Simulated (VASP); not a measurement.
# BaTiO3 (Pm-3m) in VASP: single point with PBE

Aim: the single point of BaTiO3 with PBE.

Everything below comes from runs of VASP 6.6.1. Logs are shortened: lines on timing, memory, paths and dates and some standing lists are left out, and cuts for length are marked.

### 1 The cell of the first run

It takes space group Pm-3m (No. 221, cubic). Conventional cell: a = 4.003 Å, b = 4.003 Å, c = 4.003 Å, α = 90.00°, β = 90.00°, γ = 90.00°. Ba (site symmetry m-3m) has 12 O at 2.83 Å and 8 Ti at 3.47 Å within 3.7 Å. Within 2.7 Å of Ti (site symmetry m-3m) lie 6 O at 2.00 Å. O (site symmetry 4/mmm) has 2 Ti at 2.00 Å within 2.7 Å.

### 2 Single point, PBE

Input file INCAR:

```
SYSTEM = BaTiO3
  ALGO = Normal
  EDIFF = 1E-6
  ENCUT = 1340
  GGA = PE
  GGA_COMPAT = .FALSE.
  ISIF = 2
  ISMEAR = -1
  LASPH = .TRUE.
  LCHARG = .FALSE.
  LREAL = .FALSE.
  LWAVE = .FALSE.
  NBANDS = 28
  NELM = 120
  PREC = Accurate
  SIGMA = 0.01
```

Input file KPOINTS:

```
k-points
0
G
  6 6 6
  0 0 0
```

Input file POSCAR:

```
BaTiO3
1.0
    4.0031594610      0.0000000000      0.0000000000
    0.0000000000      4.0031594610      0.0000000000
    0.0000000000      0.0000000000      4.0031594610
Ba Ti O
1 1 3
Direct
    0.5000000000      0.5000000000      0.5000000000
    0.0000000000      0.0000000000      0.0000000000
    0.5000000000      0.0000000000      0.0000000000
    0.0000000000      0.5000000000      0.0000000000
    0.0000000000      0.0000000000      0.5000000000
```

Potentials or basis: VASP PAW PBE potentials, release 64 (Ba_sv, Ti_sv, O_h).

Launch:

```
$ cat potpaw_PBE.64/Ba_sv/POTCAR potpaw_PBE.64/Ti_sv/POTCAR potpaw_PBE.64/O_h/POTCAR > POTCAR
$ mpirun -np 1 vasp_std > vasp.out
```

OUTCAR:

```text
SYSTEM = BaTiO3
   EDIFF = 1E-6
   ENCUT = 1340
   GGA = PE
   ISIF = 2
   ISMEAR = -1
   LASPH = .TRUE.
   LREAL = .FALSE.
   NELM = 120
   PREC = Accurate

 ion  position               nearest neighbor table
   1  0.500  0.500  0.500-   3 2.83   4 2.83   5 2.83   3 2.83   4 2.83   3 2.83   5 2.83   3 2.83
                             4 2.83   5 2.83   4 2.83   5 2.83   2 3.47   2 3.47   2 3.47   2 3.47
   2  0.000  0.000  0.000-   3 2.00   4 2.00   5 2.00   5 2.00   4 2.00   3 2.00   1 3.47   1 3.47
                             1 3.47   1 3.47   1 3.47   1 3.47   1 3.47   1 3.47
   3  0.500  0.000  0.000-   2 2.00   2 2.00   1 2.83   1 2.83   1 2.83   1 2.83
   4  0.000  0.500  0.000-   2 2.00   2 2.00   1 2.83   1 2.83   1 2.83   1 2.83
   5  0.000  0.000  0.500-   2 2.00   2 2.00   1 2.83   1 2.83   1 2.83   1 2.83

  LATTYP: Found a simple cubic cell.
 ALAT       =     4.0031594610

  Lattice vectors:

 A1 = (   4.0031594610,   0.0000000000,   0.0000000000)
 A2 = (   0.0000000000,   4.0031594610,   0.0000000000)
 A3 = (   0.0000000000,   0.0000000000,   4.0031594610)

Analysis of symmetry for initial positions (statically):
=====================================================================
 Subroutine PRICEL returns:
 Original cell was already a primitive cell.

 Routine SETGRP: Setting up the symmetry group for a
 simple cubic supercell.

 Subroutine GETGRP returns: Found 48 space group operations
 (whereof 48 operations were pure point group operations)
 out of a pool of 48 trial point group operations.

The static configuration has the point symmetry O_h .

Analysis of symmetry for dynamics (positions and initial velocities):
=====================================================================
 Subroutine PRICEL returns:
 Original cell was already a primitive cell.

 Routine SETGRP: Setting up the symmetry group for a
 simple cubic supercell.

 Subroutine GETGRP returns: Found 48 space group operations
 (whereof 48 operations were pure point group operations)
 out of a pool of 48 trial point group operations.

The dynamic configuration has the point symmetry O_h .

 Subroutine INISYM returns: Found 48 space group operations
 (whereof 48 operations are pure point group operations),
 and found     1 'primitive' translations

----------------------------------------------------------------------------------------

                                     Primitive cell

  volume of cell :      64.1518

  direct lattice vectors                    reciprocal lattice vectors
     4.003159461  0.000000000  0.000000000     0.249802690  0.000000000  0.000000000
     0.000000000  4.003159461  0.000000000     0.000000000  0.249802690  0.000000000
     0.000000000  0.000000000  4.003159461     0.000000000  0.000000000  0.249802690

  length of vectors
     4.003159461  4.003159461  4.003159461     0.249802690  0.249802690  0.249802690

  position of ions in fractional coordinates (direct lattice)
     0.500000000  0.500000000  0.500000000
     0.000000000  0.000000000  0.000000000
     0.500000000  0.000000000  0.000000000
     0.000000000  0.500000000  0.000000000
     0.000000000  0.000000000  0.500000000

  ion indices of the primitive-cell ions
   primitive index   ion index
                 1           1
                 2           2
                 3           3
                 4           4
                 5           5

----------------------------------------------------------------------------------------

 KPOINTS: k-points

Automatic generation of k-mesh.
 Grid dimensions read from file:
 generate k-points for:    6    6    6

 Generating k-lattice:

  Cartesian coordinates                     Fractional coordinates (reciprocal lattice)
     0.041633782  0.000000000  0.000000000     0.166666667  0.000000000  0.000000000
     0.000000000  0.041633782  0.000000000     0.000000000  0.166666667  0.000000000
     0.000000000  0.000000000  0.041633782     0.000000000  0.000000000  0.166666667

  Length of vectors
     0.041633782  0.041633782  0.041633782

  Shift w.r.t. Gamma in fractional coordinates (k-lattice)
     0.000000000  0.000000000  0.000000000

 Subroutine IBZKPT returns following result:
 ===========================================

 Found     20 irreducible k-points:

 Following reciprocal coordinates:
            Coordinates               Weight
  0.000000  0.000000  0.000000      1.000000
  0.166667  0.000000  0.000000      6.000000
  0.333333  0.000000  0.000000      6.000000
  0.500000  0.000000  0.000000      3.000000
  0.166667  0.166667  0.000000     12.000000
  0.333333  0.166667  0.000000     24.000000
[... 12 lines left out ...]
  0.500000  0.500000  0.333333      6.000000
  0.500000  0.500000  0.500000      1.000000
   k-points           NKPTS =     20   k-points in BZ     NKDIM =     20   number of bands    NBANDS=     28
   number of dos      NEDOS =    301   number of ions     NIONS =      5
   total plane-waves  NPLWV = 110592
   dimension x,y,z NGX =    48 NGY =   48 NGZ =   48
   dimension x,y,z NGXF=    96 NGYF=   96 NGZF=   96
   ions per type =               1   1   3
   NGX,Y,Z   is equivalent  to a cutoff of  19.93, 19.93, 19.93 a.u.
   NGXF,Y,Z  is equivalent  to a cutoff of  39.87, 39.87, 39.87 a.u.
 SYSTEM =  BaTiO3
   PREC   = accura    normal or accurate (medium, high low for compatibility)
   ISTART =      0    job   : 0-new  1-cont  2-samecut
   ICHARG =      2    charge: 1-file 2-atom 10-const
   ISPIN  =      1    spin polarized calculation?
   LNONCOLLINEAR =      F non collinear calculations
   LSORBIT =      F    spin-orbit coupling
   LASPH  =      T    aspherical Exc in radial PAW
   ENCUT  = 1340.0 eV  98.49 Ry    9.92 a.u.  11.95 11.95 11.95*2*pi/ulx,y,z
   NELM   =    120;   NELMIN=  2; NELMDL= -5     # of ELM steps
   EDIFF  = 0.1E-05   stopping-criterion for ELM
   LREAL  =      F    real-space projection
   EDIFFG = 0.1E-04   stopping-criterion for IOM
   NSW    =      0    number of steps for IOM
   IBRION =     -1    ionic relax: 0-MD 1-quasi-New 2-CG
   NFREE  =      0    steps in history (QN), initial steepest desc. (CG)
   ISIF   =      2    stress and relaxation
   ISYM   =      2    0-nonsym 1-usesym 2-fastsym
   POTIM  = 0.5000    time-step for ionic-motion
   TEBEG  =    0.0;   TEEND  =   0.0 temperature during run
   PSTRESS=    0.0 pullay stress
   NELECT =      40.0000    total number of electrons
   NUPDOWN=      -1.0000    fix difference up-down
   EMIN   =  10.00;   EMAX   =-10.00  energy-range for DOS
   EFERMI =   0.00;   METHOD = LEGACY
   ISMEAR =    -1;   SIGMA  =   0.01  broadening in eV -4-tet -1-fermi 0-gaus
   EFERMI_NEDOS =   21; number of points for ismear=-14 and -15
   IALGO  =     38    algorithm
   IMIX   =      4    mixing-type and parameters
     AMIX     =   0.40;   BMIX     =  1.00
     AMIX_MAG =   1.60;   BMIX_MAG =  1.00
  volume/ion in A,a.u.               =      12.83        86.58
  Fermi-wavevector in a.u.,A,eV,Ry     =   1.398595  2.642961 26.613916  1.956068
  Thomas-Fermi vector in A             =   2.521737
   LORBIT       =      0    0 simple, 1 ext, 2 COOP (PROOUT), +10 PAW based schemes
   GGA     = PE    functional components
   LHFCALC =     F    Hartree Fock is set to
   AEXX    =    0.0000 exact exchange contribution
   IVDW    =     0    specifies the selected vdW correction
   LEPSILON=     F    determine dielectric tensor
   LRPA    =     F    only Hartree local field effects (RPA)
 non-spin polarized calculation
  energy-cutoff  :     1340.00
  volume of cell :       64.15
 maximum number of plane-waves:      7208
 NGX is ok and might be reduce to    48

 number of electron      40.0000000 magnetization

 Free energy of the ion-electron system (eV)
  ---------------------------------------------------
  ext. energy  EPLUGINS =         0.00000000
  ---------------------------------------------------
  free energy    TOTEN  =       -39.99428490 eV

  energy without entropy =      -39.99428490  energy(sigma->0) =      -39.99428490

 E-fermi :   4.4881     XC(G=0): -11.2612

 val. band max:        4.1854080769   @ k =   0.5000   0.5000   0.5000
 cond. band min:       5.9325548605   @ k =   0.0000   0.0000   0.0000
 fundamental gap:      1.7471467836
 Fermi energy:         4.4881117554

 k-point     1 :       0.0000    0.0000    0.0000
  band No.  band energies     occupation
      1     -52.4540      2.00000
      2     -28.6642      2.00000
      3     -28.6642      2.00000
      4     -28.6642      2.00000
      5     -20.6237      2.00000
      6     -12.7023      2.00000
[... 20 lines left out ...]
     27       9.2399      0.00000
     28      11.5726      0.00000

 k-point     2 :       0.1667    0.0000    0.0000
  band No.  band energies     occupation
      1     -52.4538      2.00000
      2     -28.6773      2.00000
      3     -28.6637      2.00000
      4     -28.6637      2.00000
      5     -20.5945      2.00000
      6     -12.7225      2.00000
[... 20 lines left out ...]
     27       9.7749      0.00000
     28      12.2272      0.00000

 k-point     3 :       0.3333    0.0000    0.0000
  band No.  band energies     occupation
      1     -52.4533      2.00000
      2     -28.7032      2.00000
      3     -28.6628      2.00000
      4     -28.6628      2.00000
      5     -20.5349      2.00000
      6     -12.8458      2.00000
[... 20 lines left out ...]
     27      11.0196      0.00000
     28      12.4723      0.00000

 k-point     4 :       0.5000    0.0000    0.0000
  band No.  band energies     occupation
      1     -52.4531      2.00000
      2     -28.7161      2.00000
      3     -28.6622      2.00000
      4     -28.6622      2.00000
      5     -20.5044      2.00000
      6     -12.9290      2.00000
[... 454 lines left out ...]
     27      11.8813      0.00000
     28      11.9298      0.00000

 k-point    19 :       0.5000    0.5000    0.3333
  band No.  band energies     occupation
      1     -52.4514      2.00000
      2     -28.7109      2.00000
      3     -28.7109      2.00000
      4     -28.6979      2.00000
      5     -20.3782      2.00000
      6     -11.9378      2.00000
[... 20 lines left out ...]
     27      11.5636      0.00000
     28      11.8528      0.00000

 k-point    20 :       0.5000    0.5000    0.5000
  band No.  band energies     occupation
      1     -52.4511      2.00000
      2     -28.7103      2.00000
      3     -28.7103      2.00000
      4     -28.7103      2.00000
      5     -20.3614      2.00000
      6     -11.7912      2.00000
[... 20 lines left out ...]
     27      11.8529      0.00000
     28      11.8529      0.00000

------------------------ aborting loop because EDIFF is reached ----------------------------------------

  FORCE on cell =-STRESS in cart. coord.  units (eV):
  Direction    XX          YY          ZZ          XY          YZ          ZX
  --------------------------------------------------------------------------------------
  -------------------------------------------------------------------------------------
  Total        1.4566753      1.4566753      1.4566753     -0.0000000      0.0000000     -0.0000000
  in kB       36.3801660     36.3801660     36.3801660     -0.0000000      0.0000000     -0.0000000
  external PRESSURE =      36.3801660 kB  Pullay stress =       0.0000000 kB

 VOLUME and BASIS-vectors are now :
 -----------------------------------------------------------------------------
  energy-cutoff  :     1340.00
  volume of cell :       64.15
      direct lattice vectors                 reciprocal lattice vectors
     4.003159461  0.000000000  0.000000000     0.249802690  0.000000000  0.000000000
     0.000000000  4.003159461  0.000000000     0.000000000  0.249802690  0.000000000
     0.000000000  0.000000000  4.003159461     0.000000000  0.000000000  0.249802690

 POSITION                                       TOTAL-FORCE (eV/Angst)
 -----------------------------------------------------------------------------------
      2.00158      2.00158      2.00158         0.000000      0.000000      0.000000
      0.00000      0.00000      0.00000         0.000000      0.000000      0.000000
      2.00158      0.00000      0.00000         0.000000      0.000000      0.000000
      0.00000      2.00158      0.00000         0.000000      0.000000      0.000000
      0.00000      0.00000      2.00158         0.000000      0.000000      0.000000
 -----------------------------------------------------------------------------------
    total drift:                                0.000000      0.000000      0.000000

  FREE ENERGIE OF THE ION-ELECTRON SYSTEM (eV)
  ---------------------------------------------------
  free  energy   TOTEN  =       -39.9942849022 eV

  energy  without entropy=      -39.9942849022  energy(sigma->0) =      -39.99428490
```

Run time: 2.4 min. Hardware: 1 thread of AMD EPYC 7R13 (Zen 3), shared host; peak memory 0.38 GiB.

What came out:

```yaml
Free_energy: -39.9943 eV
Pressure: 3.6 GPa
Band_gap_on_the_k_mesh: 1.75 eV (least direct gap 1.89 eV)
```

Levels at points of the mesh, in eV from the valence-band top:
```
           k point  band 16  band 17  band 18  band 19  band 20  band 21  band 22  band 23  band 24  band 25
(0.00, 0.00, 0.00)    -1.09    -1.09    -0.14    -0.14    -0.14     1.75     1.75     1.75     3.90     3.90
(0.50, 0.00, 0.00)    -1.92    -1.83    -1.83    -0.71    -0.71     1.91     3.48     3.48     3.91     5.92
(0.50, 0.50, 0.00)    -2.69    -1.71    -0.87    -0.87    -0.09     3.49     3.49     3.91     4.75     7.67
(0.50, 0.50, 0.50)    -2.40    -2.40     0.00     0.00     0.00     4.16     4.16     4.16     6.73     6.73
```

Caveat: the cell stands under pressure; spin-orbit coupling is left out, which moves the levels of the heavy elements.
